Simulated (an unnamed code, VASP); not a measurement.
**Two plane-wave programs on ScBPd3**

Contents of INCAR:

```
PREC     = Accurate       # precision mode
ENCUT    = 500            # plane-wave cutoff, eV
EDIFF    = 1E-6           # SCF threshold, eV
ISMEAR   = 1              # smearing method
SIGMA    = 0.05           # smearing width, eV
LREAL    = False          # projectors in reciprocal space
LASPH    = True           # aspherical terms in the spheres
NELM     = 120            # most SCF steps
ALGO     = Normal         # electronic algorithm
ISIF     = 2              # what is computed and relaxed
LWAVE    = False          # write WAVECAR
LCHARG   = False          # write CHGCAR
GGA      = PE             # functional
NBANDS   = 30             # bands
GGA_COMPAT= False
```

KPOINTS

```
Automatic mesh
0
Gamma
  5 5 5
```

The input POSCAR:

```
ScBPd3
1.0
    4.2349600000      0.0000000000      0.0000000000
    0.0000000000      4.2349600000      0.0000000000
    0.0000000000      0.0000000000      4.2349600000
Sc B Pd
1 1 3
Direct
    0.0000000000      0.0000000000      0.0000000000
    0.5000000000      0.5000000000      0.5000000000
    0.0000000000      0.5000000000      0.5000000000
    0.5000000000      0.0000000000      0.5000000000
    0.5000000000      0.5000000000      0.0000000000
```

Input for the unnamed code:

```yaml
crystal:
  lattice:
    bravais: cubic
    a: 4.23496
  space_group: 221
  atoms:
    - { symbol: Sc, position: [0.0, 0.0, 0.0] }
    - { symbol: B, position: [0.5, 0.5, 0.5] }
    - { symbol: Pd, position: [0.0, 0.5, 0.5] }
basis:
  ecutwfc: 420.0
kpoints:
  mp_grid:
    grid: [5, 5, 5]
    shift: [0.0, 0.0, 0.0]
hamiltonian:
  xc: pbe
  pseudopotentials:
    kind: paw
scf:
  max_iter: 60
  occupations:
    method: cold
    width: 0.05
output:
  forces: true
  stress: true
```

Alike in both runs: task single point; functional PBE; k mesh 5 × 5 × 5; no spin polarisation.

```csv
,VASP,unnamed code
version,VASP 6.6.1,unnamed code
potentials or method,"VASP PAW PBE potentials, release 64 (Sc_sv, B, Pd), cutoff 500 eV","plane waves, PAW"
occupations,"methfessel-paxton of order 1, width 0.05 eV","cold, width 0.05 eV"
valence electrons in the cell,44,68
```

VASP gave:

| Property | Result |
| --- | --- |
| pressure (GPa) | -0.8 |

Q: Estimate the unnamed code's values.

A: Pressure (GPa): -0.9.

VASP's potentials hold 44 valence electrons a cell and the unnamed code's 68, so a difference there can come from the potentials and not from the codes.
